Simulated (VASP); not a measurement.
# Al3N2 (P2_1/m) in VASP: notebook

The runs below take Al3N2 through single point, with PBE.

Everything below comes from runs of VASP 6.6.1. Logs are shortened: lines on timing, memory, paths and dates and some standing lists are left out, and cuts for length are marked.

## (1) The cell of the first run

The structure is monoclinic, space group P2_1/m (No. 11). Conventional cell: a = 5.314 Å, b = 2.786 Å, c = 7.830 Å, α = 90.00°, β = 95.28°, γ = 90.00°. Within 3.2 Å of Al (site symmetry m) lie 1 N at 1.97 Å and 11 Al at 2.69 to 3.16 Å. Within 2.8 Å of Al (site symmetry m) lie 4 N at 1.96 to 2.02 Å and 5 Al at 2.69 to 2.79 Å. Al (site symmetry m) has 5 N at 1.95 to 2.02 Å and 6 Al at 2.70 to 2.81 Å within 2.9 Å. N (site symmetry m) has 5 Al at 1.97 to 2.02 Å within 2.6 Å. Within 2.6 Å of N (site symmetry m) lie 5 Al at 1.95 to 2.02 Å.

## (2) Single point, PBE, collinear spin, ferromagnetic start

Input file INCAR:

```
  PREC = Accurate
  ENCUT = 600
  EDIFF = 1E-6
  ISMEAR = 0
  SIGMA = 0.1
  LREAL = False
  LASPH = True
  NELM = 200
  ALGO = Normal
  ISIF = 2
  LWAVE = False
  LCHARG = False
  ISPIN = 2
  MAGMOM = 0 0 0 0 0 0 1 1 1 1
  LORBIT = 11
  GGA = PE
  NBANDS = 34
  GGA_COMPAT = False
```

Input file KPOINTS:

```
Automatic mesh
0
Gamma
  4 6 2
```

Input file POSCAR:

```
Al3N2
1.0
    5.3138227753      0.0000000000      0.0000000000
    0.0000000000      2.7862765545      0.0000000000
   -0.7201406920      0.0000000000      7.7971811092
Al N
6 4
Direct
    0.7598710850      0.2500000000      0.9709922398
    0.2401289150      0.7500000000      0.0290077602
    0.3982575810      0.7500000000      0.7129319141
    0.8928144566      0.7500000000      0.6311599640
    0.6017424190      0.2500000000      0.2870680859
    0.1071855434      0.2500000000      0.3688400360
    0.3265921371      0.7500000000      0.2788894479
    0.8355062257      0.7500000000      0.3813413271
    0.1644937743      0.2500000000      0.6186586729
    0.6734078629      0.2500000000      0.7211105521
```

Potentials or basis: VASP PAW PBE potentials, release 64 (Al, N).

Started as:

```
$ cat potpaw_PBE.64/Al/POTCAR potpaw_PBE.64/N/POTCAR > POTCAR
$ mpirun -np 1 vasp_std > vasp.out
```

OUTCAR:

```text
PREC = Accurate
   ENCUT = 600
   EDIFF = 1E-6
   ISMEAR = 0
   LREAL = False
   LASPH = True
   NELM = 200
   ISIF = 2
   ISPIN = 2
   LORBIT = 11
   GGA = PE

 ion  position               nearest neighbor table
   1  0.760  0.250  0.971-  10 1.97   5 2.69   2 2.91   2 2.91   3 3.00   3 3.00   4 3.14   4 3.14
                             2 3.16   2 3.16
   2  0.240  0.750  0.029-   7 1.97   3 2.69   1 2.91   1 2.91   5 3.00   5 3.00   6 3.14   6 3.14
                             1 3.16   1 3.16
   3  0.398  0.750  0.713-   9 1.96   9 1.96  10 2.02  10 2.02   2 2.69   4 2.70   4 2.76   1 3.00
                             1 3.00   6 3.29   6 3.29
   4  0.893  0.750  0.631-   8 1.95  10 1.99  10 1.99   9 2.02   9 2.02   3 2.70   3 2.76   6 2.81
                             6 2.81   1 3.14   1 3.14   5 3.29   5 3.29
   5  0.602  0.250  0.287-   8 1.96   8 1.96   7 2.02   7 2.02   1 2.69   6 2.70   6 2.76   2 3.00
                             2 3.00   4 3.29   4 3.29
   6  0.107  0.250  0.369-   9 1.95   7 1.99   7 1.99   8 2.02   8 2.02   5 2.70   5 2.76   4 2.81
                             4 2.81   2 3.14   2 3.14   3 3.29   3 3.29
   7  0.327  0.750  0.279-   2 1.97   6 1.99   6 1.99   5 2.02   5 2.02
   8  0.836  0.750  0.381-   4 1.95   5 1.96   5 1.96   6 2.02   6 2.02
   9  0.164  0.250  0.619-   6 1.95   3 1.96   3 1.96   4 2.02   4 2.02
  10  0.673  0.250  0.721-   1 1.97   4 1.99   4 1.99   3 2.02   3 2.02

  LATTYP: Found a simple monoclinic cell.
 ALAT       =     5.3138227753
 B/A-ratio  =     0.5243450285
 C/A-ratio  =     1.4735843850
 COS(beta)  =    -0.0919676893

  Lattice vectors:

 A1 = (   5.3138227753,   0.0000000000,   0.0000000000)
 A2 = (   0.0000000000,   2.7862765545,   0.0000000000)
 A3 = (  -0.7201406920,   0.0000000000,   7.7971811092)

Analysis of symmetry for initial positions (statically):
=====================================================================
 Subroutine PRICEL returns:
 Original cell was already a primitive cell.

 Routine SETGRP: Setting up the symmetry group for a
 simple monoclinic supercell.

 Subroutine GETGRP returns: Found  4 space group operations
 (whereof  2 operations were pure point group operations)
 out of a pool of  4 trial point group operations.

The static configuration has the point symmetry S_2 .
 The point group associated with its full space group is C_2h.

Analysis of symmetry for dynamics (positions and initial velocities):
=====================================================================
 Subroutine PRICEL returns:
 Original cell was already a primitive cell.

 Routine SETGRP: Setting up the symmetry group for a
 simple monoclinic supercell.

 Subroutine GETGRP returns: Found  4 space group operations
 (whereof  2 operations were pure point group operations)
 out of a pool of  4 trial point group operations.

The dynamic configuration has the point symmetry S_2 .
 The point group associated with its full space group is C_2h.

Analysis of structural, dynamic, and magnetic symmetry:
=====================================================================
 Subroutine PRICEL returns:
 Original cell was already a primitive cell.

 Routine SETGRP: Setting up the symmetry group for a
 simple monoclinic supercell.

 Subroutine GETGRP returns: Found  4 space group operations
 (whereof  2 operations were pure point group operations)
 out of a pool of  4 trial point group operations.

The overall configuration has the point symmetry S_2 .
 The point group associated with its full space group is C_2h.

 Subroutine INISYM returns: Found  4 space group operations
 (whereof  2 operations are pure point group operations),
 and found     1 'primitive' translations

----------------------------------------------------------------------------------------

                                     Primitive cell

  volume of cell :     115.4433

  direct lattice vectors                    reciprocal lattice vectors
     5.313822775  0.000000000  0.000000000     0.188188437  0.000000000  0.017380916
[... 91 lines left out ...]
 SYSTEM =  unknown system
   PREC   = accura    normal or accurate (medium, high low for compatibility)
   ISTART =      0    job   : 0-new  1-cont  2-samecut
   ICHARG =      2    charge: 1-file 2-atom 10-const
   ISPIN  =      2    spin polarized calculation?
   LNONCOLLINEAR =      F non collinear calculations
   LSORBIT =      F    spin-orbit coupling
   LASPH  =      T    aspherical Exc in radial PAW
   ENCUT  =  600.0 eV  44.10 Ry    6.64 a.u.  10.61  5.56 15.64*2*pi/ulx,y,z
   NELM   =    200;   NELMIN=  2; NELMDL= -5     # of ELM steps
   EDIFF  = 0.1E-05   stopping-criterion for ELM
   LREAL  =      F    real-space projection
   EDIFFG = 0.1E-04   stopping-criterion for IOM
   NSW    =      0    number of steps for IOM
   IBRION =     -1    ionic relax: 0-MD 1-quasi-New 2-CG
   NFREE  =      0    steps in history (QN), initial steepest desc. (CG)
   ISIF   =      2    stress and relaxation
   ISYM   =      2    0-nonsym 1-usesym 2-fastsym
   POTIM  = 0.5000    time-step for ionic-motion
   TEBEG  =    0.0;   TEEND  =   0.0 temperature during run
   PSTRESS=    0.0 pullay stress
   NELECT =      38.0000    total number of electrons
   NUPDOWN=      -1.0000    fix difference up-down
   EMIN   =  10.00;   EMAX   =-10.00  energy-range for DOS
   EFERMI =   0.00;   METHOD = LEGACY
   ISMEAR =     0;   SIGMA  =   0.10  broadening in eV -4-tet -1-fermi 0-gaus
   EFERMI_NEDOS =   21; number of points for ismear=-14 and -15
   IALGO  =     38    algorithm
   IMIX   =      4    mixing-type and parameters
     AMIX     =   0.40;   BMIX     =  1.00
     AMIX_MAG =   1.60;   BMIX_MAG =  1.00
  volume/ion in A,a.u.               =      11.54        77.91
  Fermi-wavevector in a.u.,A,eV,Ry     =   1.130350  2.136052 17.384053  1.277692
  Thomas-Fermi vector in A             =   2.267046
   LORBIT       =     11    0 simple, 1 ext, 2 COOP (PROOUT), +10 PAW based schemes
   GGA     = PE    functional components
   LHFCALC =     F    Hartree Fock is set to
   AEXX    =    0.0000 exact exchange contribution
   IVDW    =     0    specifies the selected vdW correction
   LEPSILON=     F    determine dielectric tensor
   LRPA    =     F    only Hartree local field effects (RPA)
 spin polarized calculation
 Gauss-broadening in eV      SIGMA  =   0.10
  energy-cutoff  :      600.00
  volume of cell :      115.44
 maximum number of plane-waves:      3876
   NGX = 21   NGY = 11   NGZ = 31

 number of electron      38.0000001 magnetization      -0.0028474

 number of electron      38.0000001 magnetization       0.0000081

 Free energy of the ion-electron system (eV)
  ---------------------------------------------------
  ext. energy  EPLUGINS =         0.00000000
  ---------------------------------------------------
  free energy    TOTEN  =       -63.15068942 eV

  energy without entropy =      -63.14605828  energy(sigma->0) =      -63.14837385

 E-fermi :   8.4987     XC(G=0): -10.8054

 val. band max:        8.4554253621   @ k =   0.5000   0.3333   0.0000
 cond. band min:       8.5586063395   @ k =   0.0000   0.5000   0.0000
 fundamental gap:      0.1031809774
 Fermi energy:         8.4987172707

 spin component 1

 k-point     1 :       0.0000    0.0000    0.0000
  band No.  band energies     occupation
      1      -9.2791      1.00000
      2      -8.2694      1.00000
      3      -7.2153      1.00000
      4      -6.8478      1.00000
      5      -0.6624      1.00000
      6      -0.0654      1.00000
[... 805 lines left out ...]
     30      15.2670      0.00000
     31      15.8416      0.00000
 Fermi energy:         8.4987172707

 spin component 2

 k-point     1 :       0.0000    0.0000    0.0000
  band No.  band energies     occupation
      1      -9.2791      1.00000
      2      -8.2694      1.00000
      3      -7.2153      1.00000
      4      -6.8479      1.00000
      5      -0.6624      1.00000
      6      -0.0655      1.00000
[... 805 lines left out ...]
     30      15.2670      0.00000
     31      15.8416      0.00000
 [bands above 31 left out]

------------------------ aborting loop because EDIFF is reached ----------------------------------------

  FORCE on cell =-STRESS in cart. coord.  units (eV):
  Direction    XX          YY          ZZ          XY          YZ          ZX
  --------------------------------------------------------------------------------------
  -------------------------------------------------------------------------------------
  Total       -1.3757189     -0.8074030      1.3156711      0.0000000      0.0000000     -0.5770013
  in kB      -19.0928768    -11.2055207     18.2595057      0.0000000      0.0000000     -8.0078971
  external PRESSURE =      -4.0129639 kB  Pullay stress =       0.0000000 kB

 VOLUME and BASIS-vectors are now :
 -----------------------------------------------------------------------------
  energy-cutoff  :      600.00
  volume of cell :      115.44
      direct lattice vectors                 reciprocal lattice vectors
     5.313822775  0.000000000  0.000000000     0.188188437  0.000000000  0.017380916
     0.000000000  2.786276555  0.000000000     0.000000000  0.358901918  0.000000000
    -0.720140692  0.000000000  7.797181109     0.000000000  0.000000000  0.128251478

 POSITION                                       TOTAL-FORCE (eV/Angst)
 -----------------------------------------------------------------------------------
      3.33857      0.69657      7.57100        -0.124626      0.000000     -0.101019
      1.25511      2.08971      0.22618         0.124626      0.000000      0.101019
      1.60286      2.08971      5.55886         0.055109     -0.000000      0.050544
      4.28973      2.08971      4.92127         0.088637      0.000000      0.025120
      2.99082      0.69657      2.23832        -0.055109      0.000000     -0.050544
      0.30395      0.69657      2.87591        -0.088637      0.000000     -0.025120
      1.53461      2.08971      2.17455        -0.069547      0.000000      0.136709
      4.16511      2.08971      2.97339        -0.151688      0.000000      0.035075
      0.42857      0.69657      4.82379         0.151688      0.000000     -0.035075
      3.05907      0.69657      5.62263         0.069547      0.000000     -0.136709
 -----------------------------------------------------------------------------------
    total drift:                               -0.000000      0.000000     -0.000000

  FREE ENERGIE OF THE ION-ELECTRON SYSTEM (eV)
  ---------------------------------------------------
  free  energy   TOTEN  =       -63.1506894215 eV

  energy  without entropy=      -63.1460582783  energy(sigma->0) =      -63.14837385

 total charge

# of ion       s       p       d       tot
------------------------------------------
    1        0.421   0.368   0.000   0.789
    2        0.421   0.368   0.000   0.789
    3        0.340   0.388   0.000   0.728
    4        0.333   0.399   0.000   0.732
    5        0.340   0.388   0.000   0.728
    6        0.333   0.399   0.000   0.732
    7        1.231   2.571   0.000   3.802
    8        1.229   2.600   0.000   3.829
    9        1.229   2.600   0.000   3.829
   10        1.231   2.571   0.000   3.802
--------------------------------------------------
tot          7.109  12.653   0.000  19.761

 magnetization (x)

# of ion       s       p       d       tot
------------------------------------------
    1       -0.000   0.000   0.000   0.000
    2       -0.000   0.000   0.000   0.000
    3        0.000   0.000   0.000   0.000
    4        0.000  -0.000   0.000   0.000
    5        0.000   0.000   0.000   0.000
    6        0.000  -0.000   0.000   0.000
    7        0.000  -0.000   0.000  -0.000
    8        0.000  -0.000   0.000  -0.000
    9        0.000  -0.000   0.000  -0.000
   10        0.000  -0.000   0.000  -0.000
--------------------------------------------------
tot          0.000  -0.000   0.000   0.000
```

It took 5.8 min on 1 thread of Oxide Virtual Turin-like, shared host; peak memory 0.34 GiB.

What came out:

```
Free energy                                           : -63.1507 eV
Pressure                                              : -0.4 GPa
Largest force                                         : 0.160 eV/Å
Band gap on the k mesh                                : zero (filled and empty bands overlap)
Net moment                                            : 0.00 μB per cell
Valence electrons inside the program's atomic spheres : Al 0.79, 0.73 (each value once); N 3.80, 3.83 (each value once)
```

Forces on the atoms (eV/Å):
```
Al  -0.125  0.000 -0.101
Al   0.125  0.000  0.101
Al   0.055  0.000  0.051
Al   0.089  0.000  0.025
Al  -0.055  0.000 -0.051
Al  -0.089  0.000 -0.025
N   -0.070  0.000  0.137
N   -0.152  0.000  0.035
N    0.152  0.000 -0.035
N    0.070  0.000 -0.137
```

Stress tensor (GPa, compression positive):
```
-1.91  0.00 -0.80
 0.00 -1.12  0.00
-0.80  0.00  1.83
```

Caveat: the k points lie up to 0.40 Å⁻¹ apart, too coarse for converged energies and pressures of a metal.

(Part 1 of 2 ends here.)

The gap in the log of VASP goes by the Fermi energy; the results here count the filled bands.